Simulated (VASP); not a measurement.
# Al in VASP: single point with PBE+D3(BJ)

Aim: the single point of Al with PBE+D3(BJ).

Program: VASP 6.6.1. These are calculated values, not measurements. Logs are shortened: lines on timing, memory, paths and dates and some standing lists are left out, and cuts for length are marked.

## Step 1: The cell of the first run

The cell holds a slab with vacuum, 1 atom: a = 4.920 Å, b = 4.920 Å, c = 33.357 Å, α = 90.00°, β = 90.00°, γ = 120.00°.

## Step 2: Single point, PBE+D3(BJ), collinear spin

INCAR reads:

```
PREC = Accurate
ENCUT = 400
EDIFF = 1E-6
ISMEAR = 0
SIGMA = 0.1
LREAL = F
LASPH = T
NELM = 200
ALGO = Normal
ISIF = 2
LWAVE = F
LCHARG = F
ISPIN = 2
MAGMOM = 1
LORBIT = 11
LDIPOL = T
IDIPOL = 3
DIPOL = 0.5 0.5 0.771
GGA = PE
IVDW = 12
NBANDS = 12
GGA_COMPAT = F
NELMDL = -8
```

KPOINTS reads:

```
Automatic mesh
0
Gamma
  6 6 1
```

POSCAR reads:

```
Al
1.0
    4.9199978400      0.0000000000      0.0000000000
   -2.4599989200      4.2608431200      0.0000000000
    0.0000000000      0.0000000000     33.3572998091
Al
1
Direct
    0.3126465177      0.9063232588      0.7707608462
```

Potentials or basis: VASP PAW PBE potentials, release 64 (Al).

On the command line:

```bash
$ cat potpaw_PBE.64/Al/POTCAR > POTCAR
$ mpirun -np 1 vasp_std > vasp.out
```

OUTCAR:

```text
PREC = Accurate
   ENCUT = 400
   EDIFF = 1E-6
   ISMEAR = 0
   LREAL = F
   LASPH = T
   NELM = 200
   ISIF = 2
   ISPIN = 2
   LORBIT = 11
   GGA = PE
   IVDW = 12
   NELMDL = -8
 IVDW          = 12

 ion  position               nearest neighbor table
   1  0.313  0.906  0.771-

  LATTYP: Found a hexagonal cell.
 ALAT       =     4.9199978400
 C/A-ratio  =     6.7799419621

  Lattice vectors:

 A1 = (   4.9199978400,   0.0000000000,   0.0000000000)
 A2 = (  -2.4599989200,   4.2608431200,   0.0000000000)
 A3 = (   0.0000000000,   0.0000000000,  33.3572998091)

Analysis of symmetry for initial positions (statically):
=====================================================================
 Subroutine PRICEL returns:
 Original cell was already a primitive cell.

 Routine SETGRP: Setting up the symmetry group for a
 hexagonal supercell.

 Subroutine GETGRP returns: Found 24 space group operations
 (whereof  1 operations were pure point group operations)
 out of a pool of 24 trial point group operations.

The static configuration has the point symmetry C_1 .
 The point group associated with its full space group is D_6h.

Analysis of symmetry for dynamics (positions and initial velocities):
=====================================================================
 Subroutine PRICEL returns:
 Original cell was already a primitive cell.

 Routine SETGRP: Setting up the symmetry group for a
 hexagonal supercell.

 Subroutine GETGRP returns: Found 24 space group operations
 (whereof  1 operations were pure point group operations)
 out of a pool of 24 trial point group operations.

The dynamic configuration has the point symmetry C_1 .
 The point group associated with its full space group is D_6h.

Analysis of structural, dynamic, and magnetic symmetry:
=====================================================================
 Subroutine PRICEL returns:
 Original cell was already a primitive cell.

 Routine SETGRP: Setting up the symmetry group for a
 hexagonal supercell.

 Subroutine GETGRP returns: Found 24 space group operations
 (whereof  1 operations were pure point group operations)
 out of a pool of 24 trial point group operations.

The overall configuration has the point symmetry C_1 .
 The point group associated with its full space group is D_6h.

 Subroutine INISYM returns: Found 24 space group operations
 (whereof  1 operations are pure point group operations),
 and found     1 'primitive' translations

----------------------------------------------------------------------------------------

[... 120 lines left out ...]
  free energy    TOTEN  =        -0.85542034 eV

  energy without entropy =       -0.84186932  energy(sigma->0) =       -0.84864483

 E-fermi :  -2.8318     XC(G=0):  -0.8854

 val. band max:       -2.8504275906   @ k =   0.1667  -0.0000   0.0000
 cond. band min:      -2.7861338795   @ k =   0.3333   0.1667   0.0000
 fundamental gap:      0.0642937111
 Fermi energy:        -2.8317833034

 spin component 1

 k-point     1 :       0.0000    0.0000    0.0000
  band No.  band energies     occupation
      1      -7.9648      1.00000
      2      -2.9980      0.99065
      3      -1.1066      0.00000
      4      -1.1066      0.00000
      5      -0.2817      0.00000
      6       0.1761      0.00000
      7       0.3288      0.00000
      8       0.6840      0.00000
      9       0.7538      0.00000
     10       1.3808      0.00000
     11       1.4349      0.00000
     12       1.7640      0.00000
[... 76 lines left out ...]
 k-point     7 :       0.3333    0.3333    0.0000
  band No.  band energies     occupation
      1      -7.2926      1.00000
      2      -3.0440      0.99865
      3      -3.0440      0.99865
      4      -2.1313      0.00000
      5       1.3922      0.00000
      6       1.3922      0.00000
      7       2.2223      0.00000
      8       2.5598      0.00000
      9       2.5598      0.00000
     10       2.8425      0.00000
     11       3.0793      0.00000
     12       3.0907      0.00000
 Fermi energy:        -2.8317833034

 spin component 2

 k-point     1 :       0.0000    0.0000    0.0000
  band No.  band energies     occupation
      1      -7.5037      1.00000
      2      -2.6426      0.00373
      3      -0.5801      0.00000
      4      -0.5801      0.00000
      5      -0.0110      0.00000
      6       0.3517      0.00000
      7       0.3826      0.00000
      8       0.7950      0.00000
      9       0.8377      0.00000
     10       1.5381      0.00000
     11       1.6248      0.00000
     12       2.1036      0.00000
[... 76 lines left out ...]
 k-point     7 :       0.3333    0.3333    0.0000
  band No.  band energies     occupation
      1      -6.8630      1.00000
      2      -2.4864      0.00000
      3      -2.4864      0.00000
      4      -1.7743      0.00000
      5       1.7248      0.00000
      6       1.7248      0.00000
      7       2.5091      0.00000
      8       2.8407      0.00000
      9       2.8407      0.00000
     10       3.0609      0.00000
     11       3.1266      0.00000
     12       3.1545      0.00000

------------------------ aborting loop because EDIFF is reached ----------------------------------------

 vacuum level on the upper side and lower side of the slab       (xc-potential included)        -0.095        -0.096

 Edisp (eV)   -0.08471

 E8    (eV) :    -0.0392

  FORCE on cell =-STRESS in cart. coord.  units (eV):
  Direction    XX          YY          ZZ          XY          YZ          ZX
  --------------------------------------------------------------------------------------
  -------------------------------------------------------------------------------------
  Total      -1.49493    -1.49493    -0.00024     0.00000     0.00000     0.00000
  in kB      -3.42516    -3.42516    -0.00056     0.00000     0.00000     0.00000
  external pressure =       -2.28 kB  Pullay stress =        0.00 kB

 VOLUME and BASIS-vectors are now :
 -----------------------------------------------------------------------------
  energy-cutoff  :      400.00
  volume of cell :      699.28
      direct lattice vectors                 reciprocal lattice vectors
     4.919997840  0.000000000  0.000000000     0.203252122  0.117347667  0.000000000
    -2.459998920  4.260843120  0.000000000     0.000000000  0.234695334  0.000000000
     0.000000000  0.000000000 33.357299809     0.000000000  0.000000000  0.029978446

 POSITION                                       TOTAL-FORCE (eV/Angst)
 -----------------------------------------------------------------------------------
     -0.69133      3.86170     25.71050         0.000000      0.000000      0.000000
 -----------------------------------------------------------------------------------
    total drift:                               -0.000000     -0.000000     -0.000009

  FREE ENERGIE OF THE ION-ELECTRON SYSTEM (eV)
  ---------------------------------------------------
  free  energy   TOTEN  =        -0.9401289034 eV

  energy  without entropy=       -0.9265778782  energy(sigma->0) =       -0.93335339

 vacuum level on the upper side and lower side of the slab         0.210         0.210

 total charge

# of ion       s       p       d       tot
------------------------------------------
    1        0.618   0.119   0.000   0.737

 magnetization (x)

# of ion       s       p       d       tot
------------------------------------------
    1       -0.001   0.079   0.000   0.078
```

Wall time 4.4 min (1 thread of AMD EPYC (Zen 3), shared host); peak memory 0.67 GiB.

Results:

| Item | Value |
| --- | --- |
| Free energy | -0.9401 eV |
| Net moment | 0.66 μB per cell |
| Site moments | Al +0.08 μB |
| Valence electrons inside the program's atomic spheres | Al 0.74 |
| Dispersion energy per atom | -0.085 eV |

Levels at points of the mesh, in eV from the Fermi level:
Spin up:
```
           k point  band 1  band 2  band 3  band 4  band 5  band 6  band 7
(0.00, 0.00, 0.00)   -5.13   -0.17    1.73    1.73    2.55    3.01    3.16
(0.50, 0.00, 0.00)   -4.55   -0.75    0.59    1.14    3.56    3.88    4.63
```
Spin down:
```
           k point  band 1  band 2  band 3  band 4
(0.00, 0.00, 0.00)   -4.67    0.19    2.25    2.25
(0.50, 0.00, 0.00)   -4.11   -0.19    0.95    1.68
```
